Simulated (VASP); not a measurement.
Input of a VASP 6.6.1 run:

INCAR

```
SYSTEM = ScAl3
PREC     = Accurate       ! precision mode
ENCUT    = 500            ! plane-wave cutoff, eV
EDIFF    = 1E-6           ! SCF threshold, eV
ISMEAR   = 0              ! smearing method
SIGMA    = 0.1            ! smearing width, eV
LREAL    = .FALSE.        ! projectors in reciprocal space
LASPH    = .TRUE.         ! aspherical terms in the spheres
NELM     = 120            ! most SCF steps
ALGO     = Normal         ! electronic algorithm
ISIF     = 2              ! what is computed and relaxed
LWAVE    = .FALSE.        ! write WAVECAR
LCHARG   = .TRUE.         ! write CHGCAR
GGA      = PE             ! functional
LELF     = .TRUE.         ! ELF
LVHAR    = .TRUE.       
NBANDS   = 18             ! bands
GGA_COMPAT= .FALSE.
```

Contents of KPOINTS:

```
regular mesh
0
G
  10 10 10
  0 0 0
```

POSCAR

```
ScAl3
1.0
    4.1459800773      0.0000000000      0.0000000000
    0.0000000000      4.1459800773      0.0000000000
    0.0000000000      0.0000000000      4.1459800773
Sc Al
1 3
Direct
    0.0000000000      0.0000000000      0.0000000000
    0.5000000000      0.0000000000      0.5000000000
    0.0000000000      0.5000000000      0.5000000000
    0.5000000000      0.5000000000      0.0000000000
```

Potentials or basis: VASP PAW PBE potentials, release 64 (Sc_sv, Al).

The run is started by

```bash
$ cat potpaw_PBE.64/Sc_sv/POTCAR potpaw_PBE.64/Al/POTCAR > POTCAR
$ mpirun -np 1 vasp_std > vasp.out
```

Task: Estimate the band gap on the k mesh.

Result: Zero (bands 10 and 11 overlap by 3.70 eV).

Task: Predict the pressure.

Result: -2.4 GPa.

Timing: the PBE single point behind this (4 atoms in its input) took 57 s of wall time on one MPI rank of Intel Xeon 8481C. The host was shared, so the time is rough.
